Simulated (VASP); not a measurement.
MgZnTe2:

```
CELL_PARAMETERS angstrom
2.21888 1.28107 7.30485
-2.21888 1.28107 7.30485
0.00000 -2.56214 7.30485
ATOMIC_POSITIONS crystal
Mg 0.99952 0.99952 0.99952
Zn 0.49993 0.49993 0.49993
Te 0.37896 0.37896 0.37896
Te 0.87159 0.87159 0.87159
```

Program: VASP 6.6.1. Alike in all runs: task single point; no spin polarisation; cell as given; smearing gaussian 0.01 eV.

Q: Order these runs on this cell by their pressure, lowest first.
A. level r2SCAN; potentials or basis VASP PAW PBE potentials, release 64 (Mg, Zn, Te); k mesh 4 × 4 × 4; cutoff (eV) 660
B. level LDA; potentials or basis VASP PAW LDA potentials, release 64 (Mg, Zn, Te); k mesh 4 × 4 × 4; cutoff (eV) 600
C. level HSE06; potentials or basis VASP PAW PBE potentials, release 64 (Mg, Zn, Te); k mesh 2 × 2 × 2; cutoff (eV) 520; grid for exact exchange (PRECFOCK) Normal; share of exact exchange 0.25; screening parameter 0.2079 1/Å

A: B (-2.1 GPa), A (0.1 GPa), C (2.1 GPa).

Caveats: some runs use coarse meshes; the PAW data sets were made with another functional, which shifts forces and pressure a little (at least some runs).

Wall-clock times with 4 atoms in the input: LDA single point, 3.3 min; HSE06 single point, 17 min; r2SCAN single point, 20 min. They ran on one MPI rank of Intel Xeon 8259CL. Launch command: `mpirun -np 1 vasp_std > vasp.out`. Each time covers all that its run computed. The hosts were shared, so the times are rough.
